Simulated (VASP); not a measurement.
# Pd (Pm-3m) in VASP: single point with LDA

Aim: the single point of Pd with LDA.

Everything below comes from runs of VASP 6.6.1. Logs are shortened: lines on timing, memory, paths and dates and some standing lists are left out, and cuts for length are marked.

**1. The cell of the first run**

It takes space group Pm-3m (No. 221, cubic). Conventional cell: a = 3.967 Å, b = 3.967 Å, c = 3.967 Å, α = 90.00°, β = 90.00°, γ = 90.00°. Pd (site symmetry 4/mmm) has 8 Pd at 2.81 Å within 3.7 Å.

This isn't the form of Pd at room conditions, which is fcc.

**2. Single point, LDA**

INCAR

```
SYSTEM = Pd
PREC = Accurate
ENCUT = 500
EDIFF = 1E-6
ISMEAR = 1
SIGMA = 0.15
LREAL = .FALSE.
LASPH = .TRUE.
NELM = 120
ALGO = Normal
ISIF = 2
LWAVE = .FALSE.
LCHARG = .FALSE.
NBANDS = 22
GGA_COMPAT = .FALSE.
```

KPOINTS

```
regular mesh
0
G
  6 6 6
  0 0 0
```

POSCAR

```
Pd
1.0
    3.9670000000      0.0000000000      0.0000000000
    0.0000000000      3.9670000000      0.0000000000
    0.0000000000      0.0000000000      3.9670000000
Pd
3
Direct
    0.5000000000      0.5000000000      0.0000000000
    0.0000000000      0.5000000000      0.5000000000
    0.5000000000      0.0000000000      0.5000000000
```

Potentials or basis: VASP PAW LDA potentials, release 64 (Pd).

On the command line:

```console
cat potpaw_LDA.64/Pd/POTCAR > POTCAR
mpirun -np 1 vasp_std > vasp.out
```

OUTCAR:

```text
SYSTEM = Pd
   PREC = Accurate
   ENCUT = 500
   EDIFF = 1E-6
   ISMEAR = 1
   LREAL = .FALSE.
   LASPH = .TRUE.
   NELM = 120
   ISIF = 2

 ion  position               nearest neighbor table
   1  0.500  0.500  0.000-   2 2.81   3 2.81   2 2.81   3 2.81   3 2.81   3 2.81   2 2.81   2 2.81

   2  0.000  0.500  0.500-   1 2.81   3 2.81   1 2.81   3 2.81   1 2.81   3 2.81   1 2.81   3 2.81

   3  0.500  0.000  0.500-   1 2.81   2 2.81   1 2.81   1 2.81   2 2.81   1 2.81   2 2.81   2 2.81

  LATTYP: Found a simple cubic cell.
 ALAT       =     3.9670000000

  Lattice vectors:

 A1 = (   3.9670000000,   0.0000000000,   0.0000000000)
 A2 = (   0.0000000000,   3.9670000000,   0.0000000000)
 A3 = (   0.0000000000,   0.0000000000,   3.9670000000)

Analysis of symmetry for initial positions (statically):
=====================================================================
 Subroutine PRICEL returns:
 Original cell was already a primitive cell.

 Routine SETGRP: Setting up the symmetry group for a
 simple cubic supercell.

 Subroutine GETGRP returns: Found 48 space group operations
 (whereof 48 operations were pure point group operations)
 out of a pool of 48 trial point group operations.

The static configuration has the point symmetry O_h .

Analysis of symmetry for dynamics (positions and initial velocities):
=====================================================================
 Subroutine PRICEL returns:
 Original cell was already a primitive cell.

 Routine SETGRP: Setting up the symmetry group for a
 simple cubic supercell.

 Subroutine GETGRP returns: Found 48 space group operations
 (whereof 48 operations were pure point group operations)
 out of a pool of 48 trial point group operations.

The dynamic configuration has the point symmetry O_h .

 Subroutine INISYM returns: Found 48 space group operations
 (whereof 48 operations are pure point group operations),
 and found     1 'primitive' translations

----------------------------------------------------------------------------------------

                                     Primitive cell

  volume of cell :      62.4290

  direct lattice vectors                    reciprocal lattice vectors
     3.967000000  0.000000000  0.000000000     0.252079657  0.000000000  0.000000000
     0.000000000  3.967000000  0.000000000     0.000000000  0.252079657  0.000000000
     0.000000000  0.000000000  3.967000000     0.000000000  0.000000000  0.252079657

  length of vectors
     3.967000000  3.967000000  3.967000000     0.252079657  0.252079657  0.252079657

  position of ions in fractional coordinates (direct lattice)
     0.500000000  0.500000000  0.000000000
     0.000000000  0.500000000  0.500000000
     0.500000000  0.000000000  0.500000000

  ion indices of the primitive-cell ions
   primitive index   ion index
                 1           1
                 2           2
                 3           3

----------------------------------------------------------------------------------------

 KPOINTS: regular mesh

Automatic generation of k-mesh.
 Grid dimensions read from file:
 generate k-points for:    6    6    6

 Generating k-lattice:

  Cartesian coordinates                     Fractional coordinates (reciprocal lattice)
     0.042013276  0.000000000  0.000000000     0.166666667  0.000000000  0.000000000
     0.000000000  0.042013276  0.000000000     0.000000000  0.166666667  0.000000000
     0.000000000  0.000000000  0.042013276     0.000000000  0.000000000  0.166666667

  Length of vectors
     0.042013276  0.042013276  0.042013276

  Shift w.r.t. Gamma in fractional coordinates (k-lattice)
     0.000000000  0.000000000  0.000000000

 Subroutine IBZKPT returns following result:
 ===========================================

 Found     20 irreducible k-points:

 Following reciprocal coordinates:
            Coordinates               Weight
  0.000000  0.000000  0.000000      1.000000
  0.166667  0.000000  0.000000      6.000000
  0.333333  0.000000  0.000000      6.000000
  0.500000  0.000000  0.000000      3.000000
  0.166667  0.166667  0.000000     12.000000
  0.333333  0.166667  0.000000     24.000000
[... 12 lines left out ...]
  0.500000  0.500000  0.333333      6.000000
  0.500000  0.500000  0.500000      1.000000
   k-points           NKPTS =     20   k-points in BZ     NKDIM =     20   number of bands    NBANDS=     22
   number of dos      NEDOS =    301   number of ions     NIONS =      3
   total plane-waves  NPLWV =  27000
   dimension x,y,z NGX =    30 NGY =   30 NGZ =   30
   dimension x,y,z NGXF=    60 NGYF=   60 NGZF=   60
   ions per type =               3
   NGX,Y,Z   is equivalent  to a cutoff of  12.57, 12.57, 12.57 a.u.
   NGXF,Y,Z  is equivalent  to a cutoff of  25.14, 25.14, 25.14 a.u.
 SYSTEM =  Pd
   PREC   = accura    normal or accurate (medium, high low for compatibility)
   ISTART =      0    job   : 0-new  1-cont  2-samecut
   ICHARG =      2    charge: 1-file 2-atom 10-const
   ISPIN  =      1    spin polarized calculation?
   LNONCOLLINEAR =      F non collinear calculations
   LSORBIT =      F    spin-orbit coupling
   LASPH  =      T    aspherical Exc in radial PAW
   ENCUT  =  500.0 eV  36.75 Ry    6.06 a.u.   7.23  7.23  7.23*2*pi/ulx,y,z
   NELM   =    120;   NELMIN=  2; NELMDL= -5     # of ELM steps
   EDIFF  = 0.1E-05   stopping-criterion for ELM
   LREAL  =      F    real-space projection
   EDIFFG = 0.1E-04   stopping-criterion for IOM
   NSW    =      0    number of steps for IOM
   IBRION =     -1    ionic relax: 0-MD 1-quasi-New 2-CG
   NFREE  =      0    steps in history (QN), initial steepest desc. (CG)
   ISIF   =      2    stress and relaxation
   ISYM   =      2    0-nonsym 1-usesym 2-fastsym
   POTIM  = 0.5000    time-step for ionic-motion
   TEBEG  =    0.0;   TEEND  =   0.0 temperature during run
   PSTRESS=    0.0 pullay stress
   NELECT =      30.0000    total number of electrons
   NUPDOWN=      -1.0000    fix difference up-down
   EMIN   =  10.00;   EMAX   =-10.00  energy-range for DOS
   EFERMI =   0.00;   METHOD = LEGACY
   ISMEAR =     1;   SIGMA  =   0.15  broadening in eV -4-tet -1-fermi 0-gaus
   EFERMI_NEDOS =   21; number of points for ismear=-14 and -15
   IALGO  =     38    algorithm
   IMIX   =      4    mixing-type and parameters
     AMIX     =   0.40;   BMIX     =  1.00
     AMIX_MAG =   1.60;   BMIX_MAG =  1.00
  volume/ion in A,a.u.               =      20.81       140.43
  Fermi-wavevector in a.u.,A,eV,Ry     =   1.282290  2.423177 22.371633  1.644269
  Thomas-Fermi vector in A             =   2.414611
   LORBIT       =      0    0 simple, 1 ext, 2 COOP (PROOUT), +10 PAW based schemes
   GGA     = CA    functional components
   LHFCALC =     F    Hartree Fock is set to
   AEXX    =    0.0000 exact exchange contribution
   IVDW    =     0    specifies the selected vdW correction
   LEPSILON=     F    determine dielectric tensor
   LRPA    =     F    only Hartree local field effects (RPA)
 non-spin polarized calculation
 Methfessel and Paxton  Order N= 1 SIGMA  =   0.15
  energy-cutoff  :      500.00
  volume of cell :       62.43
 maximum number of plane-waves:      1622
 NGX is ok and might be reduce to    30
   NGX = 15   NGY = 15   NGZ = 15

 number of electron      29.9999989 magnetization

 Free energy of the ion-electron system (eV)
  ---------------------------------------------------
  ext. energy  EPLUGINS =         0.00000000
  ---------------------------------------------------
  free energy    TOTEN  =       -17.07203853 eV

  energy without entropy =      -17.07396492  energy(sigma->0) =      -17.07268066

 E-fermi :   4.9353     XC(G=0): -11.3238

 val. band max:        4.8699446843   @ k =   0.1667   0.0000   0.0000
 cond. band min:       4.9408589158   @ k =   0.1667   0.1667   0.0000
 fundamental gap:      0.0709142315
 Fermi energy:         4.9353120685

 k-point     1 :       0.0000    0.0000    0.0000
  band No.  band energies     occupation
      1      -0.6792      2.00000
      2       0.9315      2.00000
      3       1.2263      2.00000
      4       1.2263      2.00000
      5       1.2263      2.00000
      6       1.7584      2.00000
[... 14 lines left out ...]
     21      14.6368      0.00000
     22      15.9516      0.00000

 k-point     2 :       0.1667    0.0000    0.0000
  band No.  band energies     occupation
      1      -0.4092      2.00000
      2       1.1288      2.00000
      3       1.2761      2.00000
      4       1.3837      2.00000
      5       1.3837      2.00000
      6       1.8053      2.00000
[... 14 lines left out ...]
     21      15.4056      0.00000
     22      17.0618      0.00000

 k-point     3 :       0.3333    0.0000    0.0000
  band No.  band energies     occupation
      1       0.2545      2.00000
      2       1.3845      2.00000
      3       1.5257      2.00000
      4       1.8418      2.00000
      5       1.8418      2.00000
      6       2.1098      2.00000
[... 14 lines left out ...]
     21      15.4870      0.00000
     22      16.7193      0.00000

 k-point     4 :       0.5000    0.0000    0.0000
  band No.  band energies     occupation
      1       0.6889      2.00000
      2       1.4442      2.00000
      3       1.6429      2.00000
      4       2.4007      2.00000
      5       2.4007      2.00000
      6       2.7019      2.00000
[... 14 lines left out ...]
     21      15.4732      0.00000
     22      15.5045      0.00000

 k-point     5 :       0.1667    0.1667    0.0000
  band No.  band energies     occupation
      1      -0.1570      2.00000
      2       1.3225      2.00000
      3       1.3471      2.00000
      4       1.5116      2.00000
      5       1.5191      2.00000
      6       1.9207      2.00000
[... 317 lines left out ...]
 k-point    18 :       0.5000    0.3333    0.3333
  band No.  band energies     occupation
      1       1.0545      2.00000
      2       1.3109      2.00000
      3       1.5247      2.00000
      4       1.7976      2.00000
      5       2.4762      2.00000
      6       2.5732      2.00000
[... 14 lines left out ...]
     21      12.2869      0.00000
     22      13.9206      0.00000

 k-point    19 :       0.5000    0.5000    0.3333
  band No.  band energies     occupation
      1       1.1775      2.00000
      2       1.1780      2.00000
      3       1.1780      2.00000
      4       1.6510      2.00000
      5       2.5869      2.00000
      6       2.5869      2.00000
[... 14 lines left out ...]
     21      12.1909      0.00000
     22      12.1909      0.00000

 k-point    20 :       0.5000    0.5000    0.5000
  band No.  band energies     occupation
      1       1.0401      2.00000
      2       1.0401      2.00000
      3       1.0401      2.00000
      4       1.4989      2.00000
      5       2.5971      2.00000
      6       2.5971      2.00000
[... 14 lines left out ...]
     21      11.2415      0.00000
     22      11.2415      0.00000

------------------------ aborting loop because EDIFF is reached ----------------------------------------

  FORCE on cell =-STRESS in cart. coord.  units (eV):
  Direction    XX          YY          ZZ          XY          YZ          ZX
  --------------------------------------------------------------------------------------
  -------------------------------------------------------------------------------------
  Total       -8.1863987     -8.1863987     -8.1863987      0.0000000      0.0000000     -0.0000000
  in kB     -210.0955594   -210.0955594   -210.0955594      0.0000000      0.0000000     -0.0000000
  external PRESSURE =    -210.0955594 kB  Pullay stress =       0.0000000 kB

 VOLUME and BASIS-vectors are now :
 -----------------------------------------------------------------------------
  energy-cutoff  :      500.00
  volume of cell :       62.43
      direct lattice vectors                 reciprocal lattice vectors
     3.967000000  0.000000000  0.000000000     0.252079657  0.000000000  0.000000000
     0.000000000  3.967000000  0.000000000     0.000000000  0.252079657  0.000000000
     0.000000000  0.000000000  3.967000000     0.000000000  0.000000000  0.252079657

 POSITION                                       TOTAL-FORCE (eV/Angst)
 -----------------------------------------------------------------------------------
      1.98350      1.98350      0.00000         0.000000      0.000000      0.000000
      0.00000      1.98350      1.98350         0.000000      0.000000      0.000000
      1.98350      0.00000      1.98350         0.000000      0.000000      0.000000
 -----------------------------------------------------------------------------------
    total drift:                                0.000000      0.000000     -0.000000

  FREE ENERGIE OF THE ION-ELECTRON SYSTEM (eV)
  ---------------------------------------------------
  free  energy   TOTEN  =       -17.0720385298 eV

  energy  without entropy=      -17.0739649152  energy(sigma->0) =      -17.07268066
```

It took 17 s on 1 thread of Intel Xeon Platinum 8259CL at 2.50GHz (Skylake/Cascade Lake), shared host; peak memory 0.15 GiB.

What came out:

| Item | Value |
| --- | --- |
| Free energy | -17.0720 eV |
| Pressure | -21.0 GPa |
| Band gap on the k mesh | zero (bands 15 and 16 overlap by 0.84 eV) |

Caveat: the cell stands under tension.

The gap in the log of VASP goes by the Fermi energy; the results here count the filled bands.